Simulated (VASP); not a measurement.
# HfZr3S8 (P-3m1) in VASP: notebook

HfZr3S8 is run at these levels: PBE; tasks: single point, relaxation of cell and atoms.

Program: VASP 6.6.1. These are calculated values, not measurements. Logs are shortened: lines on timing, memory, paths and dates and some standing lists are left out, and cuts for length are marked.

## Step 1: The cell of the first run

It takes space group P-3m1 (No. 164, trigonal). The conventional cell has a = 3.576 Å, b = 3.576 Å, c = 23.409 Å, α = 90.00°, β = 90.00°, γ = 120.00°. Zr (site symmetry -3m) has 6 S at 2.49 Å within 3.3 Å. Zr (site symmetry 3m) has 6 S at 2.49 Å within 3.3 Å. Within 3.3 Å of Hf (site symmetry -3m) lie 6 S at 2.49 Å. Within 3.3 Å of S (site symmetry 3m) lie 3 Zr at 2.49 Å. S (site symmetry 3m) has 3 Hf at 2.49 Å within 3.3 Å. Within 3.3 Å of S (site symmetry 3m) lie 3 Zr at 2.49 Å. S (site symmetry 3m) has 3 Zr at 2.49 Å within 3.3 Å.

## Step 2: Single point, PBE

The input, INCAR:

```
PREC = Accurate
ENCUT = 520
EDIFF = 1E-7
ISMEAR = 0
SIGMA = 0.1
LREAL = False
LASPH = True
NELM = 100
ALGO = Normal
ISIF = 2
LWAVE = False
LCHARG = True
GGA = PE
LELF = True
LVHAR = True
NBANDS = 59
```

The input, KPOINTS:

```
regular mesh
0
Gamma
  6 6 1
```

The input, POSCAR:

```
HfZr3S8
1.0
    3.5760147800      0.0000000000      0.0000000000
   -1.7880073900      3.0969196400      0.0000000000
    0.0000000000      0.0000000000     23.4090947500
Zr Hf S
3 1 8
Direct
    0.0000000000      0.0000000000      0.0000000000
    0.0000000000      0.0000000000      0.2500000000
    0.0000000000      0.0000000000      0.7500000000
    0.0000000000      0.0000000000      0.5000000000
    0.6666666700      0.3333333300      0.1905225100
    0.6666666700      0.3333333300      0.4405225100
    0.6666666700      0.3333333300      0.6905225100
    0.6666666700      0.3333333300      0.9405225100
    0.3333333300      0.6666666700      0.0594774900
    0.3333333300      0.6666666700      0.3094774900
    0.3333333300      0.6666666700      0.5594774900
    0.3333333300      0.6666666700      0.8094774900
```

Potentials or basis: VASP PAW PBE potentials, release 64 (Zr_sv, Hf_pv, S).

Command:

```bash
$ cat potpaw_PBE.64/Zr_sv/POTCAR potpaw_PBE.64/Hf_pv/POTCAR potpaw_PBE.64/S/POTCAR > POTCAR
$ mpirun -np 1 vasp_std > vasp.out
```

OUTCAR:

```text
PREC = Accurate
   ENCUT = 520
   EDIFF = 1E-7
   ISMEAR = 0
   LREAL = False
   LASPH = True
   NELM = 100
   ISIF = 2
   GGA = PE

 ion  position               nearest neighbor table
   1  0.000  0.000  0.000-   8 2.49   9 2.49   9 2.49   8 2.49   8 2.49   9 2.49
   2  0.000  0.000  0.250-   5 2.49  10 2.49  10 2.49   5 2.49   5 2.49  10 2.49
   3  0.000  0.000  0.750-   7 2.49  12 2.49  12 2.49   7 2.49   7 2.49  12 2.49
   4  0.000  0.000  0.500-   6 2.49  11 2.49  11 2.49   6 2.49   6 2.49  11 2.49
   5  0.667  0.333  0.191-   2 2.49   2 2.49   2 2.49
   6  0.667  0.333  0.441-   4 2.49   4 2.49   4 2.49
   7  0.667  0.333  0.691-   3 2.49   3 2.49   3 2.49
   8  0.667  0.333  0.941-   1 2.49   1 2.49   1 2.49
   9  0.333  0.667  0.059-   1 2.49   1 2.49   1 2.49
  10  0.333  0.667  0.309-   2 2.49   2 2.49   2 2.49
  11  0.333  0.667  0.559-   4 2.49   4 2.49   4 2.49
  12  0.333  0.667  0.809-   3 2.49   3 2.49   3 2.49

  LATTYP: Found a hexagonal cell.
 ALAT       =     3.5760147800
 C/A-ratio  =     6.5461403798

  Lattice vectors:

 A1 = (   3.5760147800,   0.0000000000,   0.0000000000)
 A2 = (  -1.7880073900,   3.0969196400,   0.0000000000)
 A3 = (   0.0000000000,   0.0000000000,  23.4090947500)

Analysis of symmetry for initial positions (statically):
=====================================================================
 Subroutine PRICEL returns:
 Original cell was already a primitive cell.

 Routine SETGRP: Setting up the symmetry group for a
 hexagonal supercell.

 Subroutine GETGRP returns: Found 12 space group operations
 (whereof 12 operations were pure point group operations)
 out of a pool of 24 trial point group operations.

The static configuration has the point symmetry D_3d.

Analysis of symmetry for dynamics (positions and initial velocities):
=====================================================================
 Subroutine PRICEL returns:
 Original cell was already a primitive cell.

 Routine SETGRP: Setting up the symmetry group for a
 hexagonal supercell.

 Subroutine GETGRP returns: Found 12 space group operations
 (whereof 12 operations were pure point group operations)
 out of a pool of 24 trial point group operations.

The dynamic configuration has the point symmetry D_3d.

 Subroutine INISYM returns: Found 12 space group operations
 (whereof 12 operations are pure point group operations),
[... 107 lines left out ...]
   TEBEG  =    0.0;   TEEND  =   0.0 temperature during run
   PSTRESS=    0.0 pullay stress
   NELECT =      94.0000    total number of electrons
   NUPDOWN=      -1.0000    fix difference up-down
   EMIN   =  10.00;   EMAX   =-10.00  energy-range for DOS
   EFERMI =   0.00;   METHOD = LEGACY
   ISMEAR =     0;   SIGMA  =   0.10  broadening in eV -4-tet -1-fermi 0-gaus
   EFERMI_NEDOS =   21; number of points for ismear=-14 and -15
   IALGO  =     38    algorithm
   IMIX   =      4    mixing-type and parameters
     AMIX     =   0.40;   BMIX     =  1.00
     AMIX_MAG =   1.60;   BMIX_MAG =  1.00
  volume/ion in A,a.u.               =      21.60       145.79
  Fermi-wavevector in a.u.,A,eV,Ry     =   1.167382  2.206031 18.541744  1.362780
  Thomas-Fermi vector in A             =   2.303882
   LORBIT       =      0    0 simple, 1 ext, 2 COOP (PROOUT), +10 PAW based schemes
   GGA     = PE    functional components
   LHFCALC =     F    Hartree Fock is set to
   AEXX    =    0.0000 exact exchange contribution
   IVDW    =     0    specifies the selected vdW correction
   LEPSILON=     F    determine dielectric tensor
   LRPA    =     F    only Hartree local field effects (RPA)
 non-spin polarized calculation
 Gauss-broadening in eV      SIGMA  =   0.10
  energy-cutoff  :      520.00
  volume of cell :      259.25
 maximum number of plane-waves:      7047
 NGX is ok and might be reduce to    28

 number of electron      93.9999996 magnetization

 Free energy of the ion-electron system (eV)
  ---------------------------------------------------
  ext. energy  EPLUGINS =         0.00000000
  ---------------------------------------------------
  free energy    TOTEN  =       -86.38137149 eV

  energy without entropy =      -86.38137149  energy(sigma->0) =      -86.38137149

 E-fermi :   5.1997     XC(G=0):  -9.7523

 val. band max:        4.6584698043   @ k =   0.1667  -0.0000   0.0000
 cond. band min:       5.6717289128   @ k =   0.5000   0.0000   0.0000
 fundamental gap:      1.0132591085
 Fermi energy:         5.1996503158

 k-point     1 :       0.0000    0.0000    0.0000
  band No.  band energies     occupation
      1     -43.9630      2.00000
      2     -43.9630      2.00000
      3     -43.9621      2.00000
      4     -25.8749      2.00000
      5     -25.7349      2.00000
      6     -25.7349      2.00000
[... 423 lines left out ...]
     58       8.4397      0.00000
     59       8.4397      0.00000

------------------------ aborting loop because EDIFF is reached ----------------------------------------

  FORCE on cell =-STRESS in cart. coord.  units (eV):
  Direction    XX          YY          ZZ          XY          YZ          ZX
  --------------------------------------------------------------------------------------
  -------------------------------------------------------------------------------------
  Total       16.8060856     16.8060855     15.7838769      0.0000000      0.0000000     -0.0000000
  in kB      103.8635811    103.8635809     97.5462115      0.0000000      0.0000000     -0.0000000
  external PRESSURE =     101.7577911 kB  Pullay stress =       0.0000000 kB

 VOLUME and BASIS-vectors are now :
 -----------------------------------------------------------------------------
  energy-cutoff  :      520.00
  volume of cell :      259.25
      direct lattice vectors                 reciprocal lattice vectors
     3.576014780  0.000000000  0.000000000     0.279640902  0.161450750  0.000000000
    -1.788007390  3.096919640  0.000000000     0.000000000  0.322901501  0.000000000
     0.000000000  0.000000000 23.409094750     0.000000000  0.000000000  0.042718440

 POSITION                                       TOTAL-FORCE (eV/Angst)
 -----------------------------------------------------------------------------------
      0.00000      0.00000      0.00000         0.000000      0.000000     -0.000000
      0.00000      0.00000      5.85227         0.000000      0.000000     -0.000408
      0.00000      0.00000     17.55682         0.000000      0.000000      0.000408
      0.00000      0.00000     11.70455         0.000000      0.000000     -0.000000
      1.78801      1.03231      4.45996         0.000000     -0.000000     -1.274856
      1.78801      1.03231     10.31223        -0.000000      0.000000     -0.990277
      1.78801      1.03231     16.16451         0.000000      0.000000     -1.268456
      1.78801      1.03231     22.01678        -0.000000     -0.000000     -1.274462
     -0.00000      2.06461      1.39231        -0.000000      0.000000      1.274462
     -0.00000      2.06461      7.24459        -0.000000      0.000000      1.268456
     -0.00000      2.06461     13.09686         0.000000     -0.000000      0.990277
     -0.00000      2.06461     18.94914        -0.000000      0.000000      1.274856
 -----------------------------------------------------------------------------------
    total drift:                               -0.000000     -0.000000      0.000000

  FREE ENERGIE OF THE ION-ELECTRON SYSTEM (eV)
  ---------------------------------------------------
  free  energy   TOTEN  =       -86.3813714900 eV

  energy  without entropy=      -86.3813714900  energy(sigma->0) =      -86.38137149
```

OSZICAR:

```text
N       E                     dE             d eps       ncg     rms          rms(c)
DAV:   1     0.765046380742E+03    0.76505E+03   -0.46209E+04   826   0.148E+03
DAV:   2    -0.239545874443E+02   -0.78900E+03   -0.76311E+03  1021   0.369E+02
DAV:   3    -0.890231899063E+02   -0.65069E+02   -0.64238E+02  1164   0.899E+01
DAV:   4    -0.934955061360E+02   -0.44723E+01   -0.44632E+01  1316   0.200E+01
DAV:   5    -0.937126050373E+02   -0.21710E+00   -0.21707E+00  1211   0.357E+00    0.648E+01
DAV:   6    -0.865877758333E+02    0.71248E+01   -0.21837E+01   917   0.159E+01    0.411E+01
DAV:   7    -0.864535088340E+02    0.13427E+00   -0.61874E+00  1169   0.789E+00    0.110E+01
DAV:   8    -0.863898175748E+02    0.63691E-01   -0.80748E-01   930   0.346E+00    0.260E+00
DAV:   9    -0.863823943491E+02    0.74232E-02   -0.82163E-02  1156   0.103E+00    0.125E+00
DAV:  10    -0.863813816265E+02    0.10127E-02   -0.10582E-02   936   0.320E-01    0.733E-01
DAV:  11    -0.863813870274E+02   -0.54009E-05   -0.27994E-03  1003   0.223E-01    0.194E-01
DAV:  12    -0.863813619837E+02    0.25044E-04   -0.21752E-04  1070   0.609E-02    0.101E-01
DAV:  13    -0.863813657756E+02   -0.37920E-05   -0.47366E-05  1060   0.250E-02    0.358E-02
DAV:  14    -0.863813712481E+02   -0.54724E-05   -0.82025E-06   985   0.113E-02    0.117E-02
DAV:  15    -0.863813712911E+02   -0.42981E-07   -0.16375E-06  1025   0.473E-03    0.611E-03
DAV:  16    -0.863813716089E+02   -0.31788E-06   -0.37843E-07   811   0.272E-03    0.285E-03
DAV:  17    -0.863813714424E+02    0.16658E-06   -0.25196E-07   739   0.232E-03    0.940E-04
DAV:  18    -0.863813714900E+02   -0.47641E-07   -0.65556E-08   428   0.949E-04
   1 F= -.86381371E+02 E0= -.86381371E+02  d E =-.987457E-12
```

stdout:

```text
POSCAR found type information on POSCAR ZrHfS
 POSCAR found :  3 types and      12 ions
 scaLAPACK will be used
 LDA part: xc-table for (Slater+PW92), standard interpolation
 POSCAR, INCAR and KPOINTS ok, starting setup
 FFT: planning ... GRIDC
 FFT: planning ... GRID_SOFT
 FFT: planning ... GRID
 WAVECAR not read
 entering main loop
```

Run time: 2.8 min. Hardware: 1 thread of Intel Xeon Platinum 8124M at 3.00GHz (Skylake/Cascade Lake), shared host; peak memory 0.42 GiB.

Results:

```yaml
Free_energy: -86.3814 eV
Pressure: 10.2 GPa
Largest_force: 1.275 eV/Å
Band_gap_on_the_k_mesh: 1.01 eV (least direct gap 1.63 eV)
```

Forces on the atoms (eV/Å):
```
Zr   0.000  0.000  0.000
Zr   0.000  0.000  0.000
Zr   0.000  0.000  0.000
Hf   0.000  0.000  0.000
S    0.000  0.000 -1.275
S    0.000  0.000 -0.990
S    0.000  0.000 -1.268
S    0.000  0.000 -1.274
S    0.000  0.000  1.274
S    0.000  0.000  1.268
S    0.000  0.000  0.990
S    0.000  0.000  1.275
```

Caveat: the cell stands under pressure; spin-orbit coupling is left out, which moves the levels of the heavy elements; this functional lacks dispersion, which binds layers or chains, so the pressure and a relaxed spacing across them are unreliable; forces of over 1 eV/Å act on the atoms, so gaps and moduli don't describe the material at rest. A k mesh can miss the band edges.

(Continued in part 2 of 2.)
